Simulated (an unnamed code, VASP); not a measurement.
Two plane-wave programs on B4Pb

```xyz
10
Lattice="-0.1055 -3.4642 0.0136 -6.4434 -0.1986 -0.1179 -0.1426 0.0327 -7.0244" Properties=species:S:1:pos:R:3 pbc="T T T"
B    -6.1062   -1.9169   -4.3666
B    -2.8854   -1.7937   -4.3060
B    -4.4985   -1.8609   -4.3335
B    -1.2777   -1.7451   -4.2742
B    -5.3293   -1.8806   -2.8564
B    -2.1079   -1.7632   -2.7976
B    -3.7200   -1.8278   -2.8206
B    -0.4983   -1.7138   -2.7616
Pb   -5.0305   -2.4859   -0.0662
Pb   -1.8616   -1.1954   -0.0364
```

Change from the starting cell: cell x2, atoms moved at random (sigma 0.15 Å) and cell strained at random (1.5 %), then relaxed without symmetry.

Alike in both runs: functional PBE; k mesh 6 × 4 × 4; occupations gaussian, width 0.2 eV; no spin polarisation.

The unnamed code relaxed the structure, and its values are those at the end. VASP's run is a single point on that final structure, the one shown.

```csv
,VASP,unnamed code
version,VASP 6.6.1,unnamed code
potentials or method,"VASP PAW PBE potentials, release 64 (B, Pb_d)","scalar-relativistic, plane waves, PAW"
plane-wave cutoff (eV),520,420
valence electrons in the cell,52,52
```

The unnamed code gave:

* gap on the k mesh at the Fermi level (eV): none
* pressure (GPa): 0.0
* rms of the force components (eV/Å): 0.003

Which values does VASP return?

gap on the k mesh at the Fermi level (eV): none; pressure (GPa): 0.0; rms of the force components (eV/Å): 0.009.

A gap of «none» marks a metal or a gap that the smearing closes.

Neither program's run includes spin-orbit coupling.

Cost of the runs:

|  | unnamed code | VASP |
| --- | --- | --- |
| wall time | 116 s | not given |
| run on | 1 thread | 1 core |
| processor | AMD EPYC 9R45 (Zen 5) | virtual AMD Turin |
| launch command | `dft run input.yaml --threads 1 --pin off --max-ram 2560MiB --backend cpu --events-out ev --progress --plain --runs-dir out` | `mpirun -np 1 vasp_std > vasp.out` |

Each run was timed once on a shared host, so it is rough. The unnamed code's time covers its whole relaxation, of 13 steps. The unnamed code was a development build.
